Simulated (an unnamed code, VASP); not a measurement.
Two plane-wave programs on TiCo

```
CELL_PARAMETERS angstrom
3.05081 0.00000 0.00000
0.00000 3.05081 0.00000
0.00000 0.00000 3.05081
ATOMIC_POSITIONS crystal
Ti 0.00000 0.00000 0.00000
Co 0.50000 0.50000 0.50000
```

Alike in both runs: task relaxation of cell and atoms; functional PBE; k mesh 6 × 6 × 6; occupations gaussian, width 0.1 eV; collinear spin.

```csv
,VASP,unnamed code
version,VASP 6.6.1,unnamed code
potentials or method,"VASP PAW PBE potentials, release 64 (Ti_sv, Co_sv), cutoff 600 eV","scalar-relativistic, plane waves, PAW"
valence electrons in the cell,29,29
```

The unnamed code gave:

| Quantity | Value |
| --- | --- |
| gap on the k mesh at the Fermi level, each at its own relaxed structure (eV) | none |
| net moment per atom (μB) | 0.19 |
| size of the moment on the site where the two differ most (μB) | 0.52 |
| relaxed volume (Å³/atom) | 13.15 |
| relaxed cell length with the largest relative difference (Å) | 2.974 |

Which values does VASP return?

gap on the k mesh at the Fermi level, each at its own relaxed structure (eV): none; net moment per atom (μB): 0.00; size of the moment on the site where the two differ most (μB): 0.00; relaxed volume (Å³/atom): 13.06; relaxed cell length with the largest relative difference (Å): 2.967.

The net moments are unlike, so the other rows may belong to different states. Site moments also hang on the region over which each program counts them. A gap of «none» marks a metal or a gap that the smearing closes.
